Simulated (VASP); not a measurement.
# La8Ga7O24 (a cell with a defect) in VASP: notebook, part 2 of 2

VASP 6.6.1.

### 3 Single point, PBEsol

The input, INCAR:

```
PREC     = Accurate       # precision mode
ENCUT    = 520            # plane-wave cutoff, eV
EDIFF    = 1E-6           # SCF threshold, eV
ISMEAR   = -1             # smearing method
SIGMA    = 0.05           # smearing width, eV
LREAL    = Auto         
LASPH    = True           # aspherical terms in the spheres
NELM     = 200            # most SCF steps
ALGO     = Normal         # electronic algorithm
ISIF     = 2              # what is computed and relaxed
LWAVE    = False          # write WAVECAR
LCHARG   = True           # write CHGCAR
GGA      = PS             # functional
LELF     = True           # ELF
LVHAR    = True         
NELECT   = 324.0        
ISYM     = -1           
NBANDS   = 186            # bands
GGA_COMPAT= False        
LMAXMIX  = 6              # l up to which the mixer works
```

The input, KPOINTS:

```
explicit points
1
Reciprocal
  0.25000000   0.25000000   0.25000000 1
```

The input, POSCAR:

```
La8Ga7O24
1.0
    7.7293080000      0.0000000000      0.0000000000
    0.0000000000      7.7293080000      0.0000000000
    0.0000000000      0.0000000000      7.7293080000
La Ga O
8 7 24
Direct
    0.0212800000      0.9902730000      0.0043720000
    0.9956880000      0.0291630000      0.4906130000
    0.0325620000      0.4785460000      0.0113680000
    0.9829810000      0.5092890000      0.4987560000
    0.5168010000      0.9914680000      0.0012000000
    0.4673180000      0.0221610000      0.4885950000
    0.5041290000      0.4716440000      0.0092630000
    0.4785160000      0.5104090000      0.4955440000
    0.2499140000      0.2503440000      0.7499450000
    0.2499270000      0.7503720000      0.2500020000
    0.2498930000      0.7503340000      0.7499710000
    0.7499000000      0.2503880000      0.2499420000
    0.7499110000      0.2503780000      0.7499690000
    0.7499200000      0.7503770000      0.2499920000
    0.7499040000      0.7503880000      0.7499720000
    0.2172320000      0.2237660000      0.9889400000
    0.2825980000      0.2768620000      0.5109450000
    0.2842240000      0.7917030000      0.9981160000
    0.2156200000      0.7089390000      0.5018380000
    0.7855350000      0.2910440000      0.9978260000
    0.7142580000      0.2097290000      0.5020800000
    0.6963530000      0.7188350000      0.9997290000
    0.8034480000      0.7819810000      0.5002180000
    0.9883100000      0.2808130000      0.2864030000
    0.9968450000      0.2823990000      0.7091670000
    0.9973600000      0.7150950000      0.2078870000
    0.0000960000      0.7132050000      0.7973380000
    0.5114780000      0.2199830000      0.2134810000
    0.5029630000      0.2183530000      0.7906810000
    0.5024850000      0.7856390000      0.2920850000
    0.4996960000      0.7874830000      0.7026380000
    0.2168690000      0.9883630000      0.2836630000
    0.2143620000      0.9968720000      0.7127120000
    0.2830400000      0.5123800000      0.2163010000
    0.2854210000      0.5037990000      0.7872150000
    0.7829130000      0.9980460000      0.2096440000
    0.7856690000      0.9998500000      0.7937470000
    0.7168730000      0.5027240000      0.2902750000
    0.7141450000      0.5009110000      0.7061820000
```

Potentials or basis: VASP PAW PBE potentials, release 64 (La, Ga_d, O).

Command:

```bash
$ cat potpaw_PBE.64/La/POTCAR potpaw_PBE.64/Ga_d/POTCAR potpaw_PBE.64/O/POTCAR > POTCAR
$ mpirun -np 1 vasp_std > vasp.out
```

OUTCAR:

```text
PREC = Accurate
   ENCUT = 520
   EDIFF = 1E-6
   ISMEAR = -1
   LREAL = Auto
   LASPH = True
   NELM = 200
   ISIF = 2
   GGA = PS
   NELECT = 324.0
   ISYM = -1

 ion  position               nearest neighbor table
   1  0.021  0.990  0.004-  16 2.36  36 2.43  37 2.44  18 2.55  32 2.64  26 2.65  27 2.68  33 2.70
                            10 3.19  11 3.23
   2  0.996  0.029  0.491-  32 2.36  23 2.42  33 2.42  24 2.51  25 2.59  21 2.59  36 2.73  12 3.16
                            13 3.25   9 3.29   6 3.65
   3  0.033  0.479  0.011-  26 2.39  20 2.40  16 2.44  27 2.47  34 2.52  35 2.62  24 2.64  25 2.80
                             9 3.16  10 3.26   7 3.65
   4  0.983  0.509  0.499-  19 2.37  25 2.39  24 2.41  23 2.52  38 2.61  39 2.63  26 2.76  27 2.80
                            14 3.23  15 3.24
   5  0.517  0.991  0.001-  18 2.37  29 2.39  28 2.41  22 2.52  36 2.61  37 2.63  30 2.76  31 2.80
                            14 3.23  15 3.24
   6  0.467  0.022  0.489-  30 2.39  21 2.40  17 2.44  31 2.47  32 2.51  33 2.62  28 2.64  29 2.80
                             9 3.16  10 3.26   2 3.65
   7  0.504  0.472  0.009-  34 2.36  22 2.42  35 2.42  28 2.51  29 2.59  20 2.59  38 2.73  12 3.16
                            13 3.25   9 3.29   3 3.65
   8  0.479  0.510  0.496-  17 2.36  38 2.43  39 2.44  19 2.55  34 2.63  30 2.65  31 2.68  35 2.70
                            10 3.19  11 3.23
   9  0.250  0.250  0.750-  17 1.88  16 1.88  29 2.00  25 2.00  35 2.00  33 2.00   6 3.16   3 3.16
[... 9 lines left out ...]
  14  0.750  0.750  0.250-  38 1.96  36 1.96  30 1.96  26 1.96  23 1.99  22 1.99   4 3.23   5 3.23

  15  0.750  0.750  0.750-  37 1.98  39 1.98  31 1.99  27 1.99  22 1.99  23 1.99   4 3.24   5 3.24

  16  0.217  0.224  0.989-   9 1.88   1 2.36   3 2.44
  17  0.283  0.277  0.511-   9 1.88   8 2.36   6 2.44
  18  0.284  0.792  0.998-  11 1.96  10 1.99   5 2.37   1 2.55
  19  0.216  0.709  0.502-  11 1.96  10 1.99   4 2.37   8 2.55
  20  0.786  0.291  0.998-  13 1.96  12 1.99   3 2.40   7 2.59
  21  0.714  0.210  0.502-  13 1.96  12 1.99   6 2.40   2 2.59
  22  0.696  0.719  1.000-  15 1.99  14 1.99   7 2.42   5 2.52
  23  0.803  0.782  0.500-  15 1.99  14 1.99   2 2.42   4 2.52
  24  0.988  0.281  0.286-  12 1.88   4 2.41   2 2.51   3 2.64
  25  0.997  0.282  0.709-  13 1.95   9 2.00   4 2.39   2 2.59   3 2.80
  26  0.997  0.715  0.208-  14 1.96  10 2.00   3 2.39   1 2.65   4 2.76
  27  0.000  0.713  0.797-  11 1.99  15 1.99   3 2.47   1 2.68   4 2.80
  28  0.511  0.220  0.213-  12 1.88   5 2.41   7 2.51   6 2.64
  29  0.503  0.218  0.791-  13 1.95   9 2.00   5 2.39   7 2.59   6 2.80
  30  0.502  0.786  0.292-  14 1.96  10 2.00   6 2.39   8 2.65   5 2.76
  31  0.500  0.787  0.703-  11 1.99  15 1.99   6 2.47   8 2.68   5 2.80
  32  0.217  0.988  0.284-  10 1.88   2 2.36   6 2.51   1 2.64
  33  0.214  0.997  0.713-  11 1.95   9 2.00   2 2.42   6 2.62   1 2.70
  34  0.283  0.512  0.216-  10 1.88   7 2.36   3 2.52   8 2.63
  35  0.285  0.504  0.787-  11 1.95   9 2.00   7 2.42   3 2.62   8 2.70
  36  0.783  0.998  0.210-  14 1.96  12 1.99   1 2.43   5 2.61   2 2.73
  37  0.786  1.000  0.794-  15 1.98  13 1.99   1 2.44   5 2.63
  38  0.717  0.503  0.290-  14 1.96  12 1.99   8 2.43   4 2.61   7 2.73
  39  0.714  0.501  0.706-  15 1.98  13 1.99   8 2.44   4 2.63

IMPORTANT INFORMATION: All symmetrisations will be switched off!
NOSYMM: (Re-)initialisation of all symmetry stuff for point group C_1.

----------------------------------------------------------------------------------------

                                     Primitive cell

  volume of cell :     461.7659

  direct lattice vectors                    reciprocal lattice vectors
     7.729308000  0.000000000  0.000000000     0.129377688  0.000000000  0.000000000
     0.000000000  7.729308000  0.000000000     0.000000000  0.129377688  0.000000000
     0.000000000  0.000000000  7.729308000     0.000000000  0.000000000  0.129377688

  length of vectors
[... 103 lines left out ...]
   NGXF,Y,Z  is equivalent  to a cutoff of  25.81, 25.81, 25.81 a.u.
 SYSTEM =  unknown system
   PREC   = accura    normal or accurate (medium, high low for compatibility)
   ISTART =      0    job   : 0-new  1-cont  2-samecut
   ICHARG =      2    charge: 1-file 2-atom 10-const
   ISPIN  =      1    spin polarized calculation?
   LNONCOLLINEAR =      F non collinear calculations
   LSORBIT =      F    spin-orbit coupling
   LASPH  =      T    aspherical Exc in radial PAW
   ENCUT  =  520.0 eV  38.22 Ry    6.18 a.u.  14.37 14.37 14.37*2*pi/ulx,y,z
   NELM   =    200;   NELMIN=  2; NELMDL= -5     # of ELM steps
   EDIFF  = 0.1E-05   stopping-criterion for ELM
   LREAL  =      T    real-space projection
   EDIFFG = 0.1E-04   stopping-criterion for IOM
   NSW    =      0    number of steps for IOM
   IBRION =     -1    ionic relax: 0-MD 1-quasi-New 2-CG
   NFREE  =      0    steps in history (QN), initial steepest desc. (CG)
   ISIF   =      2    stress and relaxation
   ISYM   =     -1    0-nonsym 1-usesym 2-fastsym
   POTIM  = 0.5000    time-step for ionic-motion
   TEBEG  =    0.0;   TEEND  =   0.0 temperature during run
   PSTRESS=    0.0 pullay stress
   NELECT =     324.0000    total number of electrons
   NUPDOWN=      -1.0000    fix difference up-down
   EMIN   =  10.00;   EMAX   =-10.00  energy-range for DOS
   EFERMI =   0.00;   METHOD = LEGACY
   ISMEAR =    -1;   SIGMA  =   0.05  broadening in eV -4-tet -1-fermi 0-gaus
   EFERMI_NEDOS =   21; number of points for ismear=-14 and -15
   IALGO  =     38    algorithm
   IMIX   =      4    mixing-type and parameters
     AMIX     =   0.40;   BMIX     =  1.00
     AMIX_MAG =   1.60;   BMIX_MAG =  1.00
  volume/ion in A,a.u.               =      11.84        79.90
  Fermi-wavevector in a.u.,A,eV,Ry     =   1.454731  2.749042 28.793206  2.116241
  Thomas-Fermi vector in A             =   2.571847
   LORBIT       =      0    0 simple, 1 ext, 2 COOP (PROOUT), +10 PAW based schemes
   GGA     = PS    functional components
   LHFCALC =     F    Hartree Fock is set to
   AEXX    =    0.0000 exact exchange contribution
   IVDW    =     0    specifies the selected vdW correction
   LEPSILON=     F    determine dielectric tensor
   LRPA    =     F    only Hartree local field effects (RPA)
 non-spin polarized calculation
  energy-cutoff  :      520.00
  volume of cell :      461.77
 maximum number of plane-waves:     12452
 NGX is ok and might be reduce to    60
   NGX = 29   NGY = 29   NGZ = 29

 number of electron     323.9999982 magnetization

 Free energy of the ion-electron system (eV)
  ---------------------------------------------------
  ext. energy  EPLUGINS =         0.00000000
  ---------------------------------------------------
  free energy    TOTEN  =      -286.73803451 eV

  energy without entropy =     -286.54577911  energy(sigma->0) =     -286.64190681

 E-fermi :   6.3808     XC(G=0): -11.9810

 val. band max:        6.3203490264   @ k =   0.2500   0.2500   0.2500
 cond. band min:       6.3976869655   @ k =   0.2500   0.2500   0.2500
 fundamental gap:      0.0773379391
 Fermi energy:         6.3807525162

 k-point     1 :       0.2500    0.2500    0.2500
  band No.  band energies     occupation
      1     -23.4580      2.00000
      2     -23.4208      2.00000
      3     -23.4002      2.00000
      4     -23.3672      2.00000
      5     -23.3516      2.00000
      6     -23.3332      2.00000
[... 166 lines left out ...]
    173      11.4682      0.00000
    174      11.4865      0.00000
 [bands above 174 left out]

------------------------ aborting loop because EDIFF is reached ----------------------------------------

  FORCE on cell =-STRESS in cart. coord.  units (eV):
  Direction    XX          YY          ZZ          XY          YZ          ZX
  --------------------------------------------------------------------------------------
  -------------------------------------------------------------------------------------
  Total       22.1514462     22.2398098     22.3711381      0.2529208      0.6823295     -0.9970297
  in kB       76.8583093     77.1649022     77.6205687      0.8775529      2.3674615     -3.4593685
  external PRESSURE =      77.2145934 kB  Pullay stress =       0.0000000 kB

 VOLUME and BASIS-vectors are now :
 -----------------------------------------------------------------------------
  energy-cutoff  :      520.00
  volume of cell :      461.77
      direct lattice vectors                 reciprocal lattice vectors
     7.729308000  0.000000000  0.000000000     0.129377688  0.000000000  0.000000000
     0.000000000  7.729308000  0.000000000     0.000000000  0.129377688  0.000000000
     0.000000000  0.000000000  7.729308000     0.000000000  0.000000000  0.129377688

 POSITION                                       TOTAL-FORCE (eV/Angst)
 -----------------------------------------------------------------------------------
      0.16448      7.65413      0.03379         0.000736      0.032556      0.040609
      7.69598      0.22541      3.79210         0.005657      0.025307     -0.070673
      0.25168      3.69883      0.08787         0.002919     -0.049078      0.026131
      7.59776      3.93645      3.85504         0.009936     -0.049371     -0.059271
      3.99451      7.66336      0.00928        -0.011355      0.049284      0.057579
      3.61204      0.17129      3.77650        -0.004228      0.047317     -0.025469
[... 31 lines left out ...]
      5.54093      3.88571      2.24362        -0.034091      0.061652      0.005443
      5.51985      3.87170      5.45830        -0.012383     -0.011352      0.000921
 -----------------------------------------------------------------------------------
    total drift:                               -0.000620      0.013984     -0.004515

  FREE ENERGIE OF THE ION-ELECTRON SYSTEM (eV)
  ---------------------------------------------------
  free  energy   TOTEN  =      -286.7380345145 eV

  energy  without entropy=     -286.5457791130  energy(sigma->0) =     -286.64190681
```

Wall time 7.1 min (1 thread of Intel Xeon 8259CL, shared host); peak memory 0.54 GiB.

Results:

* Free energy: -286.7380 eV
* Largest force: 0.078 eV/Å

Forces in eV/Å, atoms in the order of the input:
```
La   0.001  0.033  0.041
La   0.006  0.025 -0.071
La   0.003 -0.049  0.026
La   0.010 -0.049 -0.059
La  -0.011  0.049  0.058
La  -0.004  0.047 -0.025
La  -0.004 -0.026  0.072
La   0.001 -0.034 -0.040
Ga  -0.001  0.002  0.002
Ga  -0.001  0.003 -0.001
Ga   0.000  0.004 -0.001
Ga  -0.001  0.002  0.001
Ga  -0.001  0.002 -0.001
Ga   0.000  0.003 -0.002
Ga   0.000  0.001  0.000
O   -0.005 -0.017  0.013
O    0.003  0.017 -0.015
O   -0.008  0.020 -0.016
O    0.008 -0.018  0.016
O   -0.002  0.035 -0.033
O    0.002 -0.034  0.034
O   -0.020 -0.016 -0.022
O    0.020  0.015  0.022
O   -0.006  0.042  0.043
O   -0.012  0.001  0.007
O   -0.033  0.009  0.020
O   -0.030  0.012  0.015
O    0.008 -0.044 -0.043
O    0.014 -0.004 -0.005
O    0.033 -0.011 -0.019
O    0.030 -0.011 -0.017
O   -0.030  0.026 -0.004
O   -0.006  0.019 -0.038
O    0.029 -0.028  0.004
O    0.007 -0.021  0.036
O    0.036 -0.066 -0.004
O    0.012  0.010  0.000
O   -0.034  0.062  0.005
O   -0.012 -0.011  0.001
```

Caveat: the cell carries a net charge on a neutralising background, which shifts energy and pressure; the cell is charged against a uniform background, so pressure and absolute levels hang on convention; the PAW data sets were made with another functional, which shifts forces and pressure a little; spin-orbit coupling is left out, which moves the levels of the heavy elements.

### 4 Single point, PBEsol

The input, INCAR:

```
SYSTEM = La8Ga7O24
ALGO     = Normal         ! electronic algorithm
EDIFF    = 1E-6           ! SCF threshold, eV
ENCUT    = 520            ! plane-wave cutoff, eV
GGA      = PS             ! functional
GGA_COMPAT= .False.      
ISIF     = 2              ! what is computed and relaxed
ISMEAR   = -1             ! smearing method
ISYM     = -1           
LASPH    = .True.         ! aspherical terms in the spheres
LCHARG   = .True.         ! write CHGCAR
LELF     = .True.         ! ELF
LMAXMIX  = 6              ! l up to which the mixer works
LREAL    = Auto         
LVHAR    = .True.       
LWAVE    = .False.        ! write WAVECAR
NBANDS   = 186            ! bands
NELECT   = 326.0        
NELM     = 200            ! most SCF steps
PREC     = Accurate       ! precision mode
SIGMA    = 0.05           ! smearing width, eV
```

KPOINTS is that of step 3.

The input, POSCAR:

```
La8Ga7O24
1.0
    7.7293080000      0.0000000000      0.0000000000
    0.0000000000      7.7293080000      0.0000000000
    0.0000000000      0.0000000000      7.7293080000
La Ga O
8 7 24
Direct
    0.0225960000      0.9892810000      0.0043740000
    0.9928830000      0.0319920000      0.4872670000
    0.0380270000      0.4738680000      0.0151640000
    0.9814990000      0.5084440000      0.4972240000
    0.5179830000      0.9924880000      0.0028720000
    0.4620500000      0.0266720000      0.4848730000
    0.5072130000      0.4690730000      0.0124870000
    0.4770230000      0.5109710000      0.4953260000
    0.2499010000      0.2503000000      0.7499930000
    0.2499190000      0.7503240000      0.2500000000
    0.2499230000      0.7502780000      0.7499470000
    0.7499230000      0.2504270000      0.2499380000
    0.7499150000      0.2503830000      0.7499770000
    0.7499160000      0.7504490000      0.2499920000
    0.7498380000      0.7504350000      0.7499500000
    0.2154940000      0.2172750000      0.9859130000
    0.2842270000      0.2830570000      0.5140040000
    0.2812610000      0.8000560000      0.9963650000
    0.2185730000      0.7004440000      0.5035570000
    0.7893360000      0.2918370000      0.9970080000
    0.7104610000      0.2090710000      0.5029300000
    0.6954030000      0.7184880000      0.9986160000
    0.8044290000      0.7825780000      0.5013210000
    0.9849340000      0.2876650000      0.2893350000
    0.9953310000      0.2822400000      0.7070040000
    0.9957100000      0.7047320000      0.2120380000
    0.9998250000      0.7110350000      0.7990790000
    0.5148690000      0.2133080000      0.2107280000
    0.5044860000      0.2185570000      0.7929250000
    0.5041290000      0.7960110000      0.2878170000
    0.4999460000      0.7896200000      0.7008960000
    0.2098630000      0.9854090000      0.2860720000
    0.2126580000      0.9960480000      0.7040030000
    0.2901630000      0.5152670000      0.2138250000
    0.2871730000      0.5045080000      0.7958910000
    0.7934030000      0.9957770000      0.2114500000
    0.7872920000      0.9996400000      0.7949140000
    0.7064240000      0.5051260000      0.2884840000
    0.7124370000      0.5011740000      0.7050620000
```

Command:

```bash
$ cat potpaw_PBE.64/La/POTCAR potpaw_PBE.64/Ga_d/POTCAR potpaw_PBE.64/O/POTCAR > POTCAR
$ mpirun -np 1 vasp_std > vasp.out
```

Wall time 7.2 min (1 thread of Intel Xeon 8259CL, shared host); peak memory 0.54 GiB.

The run converged. Its results:

```
Free energy   : -273.7861 eV
Largest force : 0.042 eV/Å
```

Forces in eV/Å, atoms in the order of the input:
```
La   0.007  0.001  0.007
La  -0.001 -0.001  0.000
La   0.006 -0.004  0.005
La   0.010  0.017 -0.003
La  -0.009 -0.017  0.004
La  -0.009  0.003 -0.005
La  -0.002 -0.001  0.001
La  -0.003  0.002 -0.003
Ga   0.001  0.000 -0.002
Ga  -0.001  0.005  0.000
Ga  -0.001  0.004 -0.001
Ga  -0.002  0.001  0.001
Ga   0.000  0.002 -0.001
Ga   0.000  0.002 -0.001
Ga   0.001  0.002  0.000
O   -0.012 -0.010  0.031
O    0.012  0.009 -0.031
O    0.009  0.020  0.002
O   -0.008 -0.023 -0.003
O    0.010  0.014  0.002
O   -0.012 -0.015  0.000
O   -0.020 -0.007  0.007
O    0.023  0.005 -0.006
O    0.038  0.001  0.007
O    0.005  0.014 -0.012
O    0.003 -0.015 -0.014
O   -0.005 -0.022  0.021
O   -0.037 -0.002 -0.010
O   -0.005 -0.013  0.013
O   -0.004  0.015  0.017
O    0.006  0.020 -0.023
O   -0.016  0.035  0.012
O   -0.006  0.009 -0.019
O    0.015 -0.037 -0.013
O    0.006 -0.008  0.021
O    0.019  0.014 -0.016
O    0.007  0.006  0.014
O   -0.018 -0.016  0.016
O   -0.008 -0.007 -0.019
```

Levels at points of the mesh, in eV from the Fermi level:
```tsv
k point	band 159	band 160	band 161	band 162	band 163	band 164	band 165	band 166	band 167	band 168
(0.25, 0.25, 0.25)	-1.53	-1.50	-1.47	-1.40	-1.32	3.46	3.49	3.52	3.60	3.62
```

Caveat: the cell carries a net charge on a neutralising background, which shifts energy and pressure; the cell is charged against a uniform background, so pressure and absolute levels hang on convention; the PAW data sets were made with another functional, which shifts forces and pressure a little; spin-orbit coupling is left out, which moves the levels of the heavy elements.
